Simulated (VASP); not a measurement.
The system is CdGa15N15 (a cell with a defect).

```
CELL_PARAMETERS angstrom
6.43724 0.00000 0.00000
-3.21862 5.57482 0.00000
0.00000 0.00000 10.48707
ATOMIC_POSITIONS crystal
Ga 0.34274 0.17044 0.24629
Ga 0.15858 0.33676 0.50102
Ga 0.33332 0.16732 0.75303
Ga 0.16736 0.33695 0.99926
Ga 0.34172 0.66993 0.24879
Ga 0.15725 0.81654 0.50237
Ga 0.33693 0.66801 0.74929
Ga 0.16745 0.83649 0.99971
Ga 0.84121 0.16623 0.24909
Ga 0.82972 0.16765 0.74888
Ga 0.66857 0.33752 0.99812
Ga 0.84104 0.67262 0.25100
Ga 0.67854 0.83796 0.49897
Ga 0.83048 0.66366 0.74930
Ga 0.66827 0.83703 0.99894
N 0.17531 0.33738 0.18853
N 0.33276 0.16911 0.94127
N 0.16508 0.33293 0.68878
N 0.34185 0.66947 0.43787
N 0.17416 0.83681 0.18926
N 0.33444 0.66994 0.93808
N 0.16679 0.83460 0.68939
N 0.84284 0.16166 0.43368
N 0.67620 0.33757 0.18848
N 0.83527 0.16982 0.93894
N 0.66187 0.33242 0.69677
N 0.84430 0.68314 0.43363
N 0.67144 0.83498 0.18617
N 0.83554 0.67097 0.93929
N 0.66828 0.83487 0.68828
Cd 0.58591 0.29107 0.48613
```

Base run:

```yaml
Program: VASP 6.6.1
Functional: r2SCAN
Potentials_or_basis: VASP PAW PBE potentials, release 64 (Ga_d, N, Cd)
Cutoff: 580 eV
k_mesh: 1 × 1 × 1, shifted
Occupations: fermi-dirac, width 0.01 eV
Spin: no spin polarisation
```

Its results: band gap on the k mesh 2.78 eV; pressure -4.0 GPa; largest force 0.209 eV/Å.

Question: The run is repeated on the same cell with these changes: functional from r2SCAN to PBE; cutoff from 580 eV to 520 eV; occupations from fermi-dirac, width 0.01 eV to gaussian, width 0.01 eV. What comes out?

Answer: Band gap on the k mesh 2.47 eV; pressure 0.9 GPa; largest force 0.081 eV/Å.

Caveats: the PAW data sets were made with another functional, which shifts forces and pressure a little (at least some runs).

A k mesh can miss the band edges.

Wall time of the runs with 31 atoms in the input: PBE single point, 2.8 min; r2SCAN single point, 11 min. They ran on one MPI rank of Intel Xeon Platinum 8488C (Sapphire Rapids). Launch command: `mpirun -np 1 vasp_std > vasp.out`. Each time covers all that its run computed. The hosts were shared, so the times are rough.
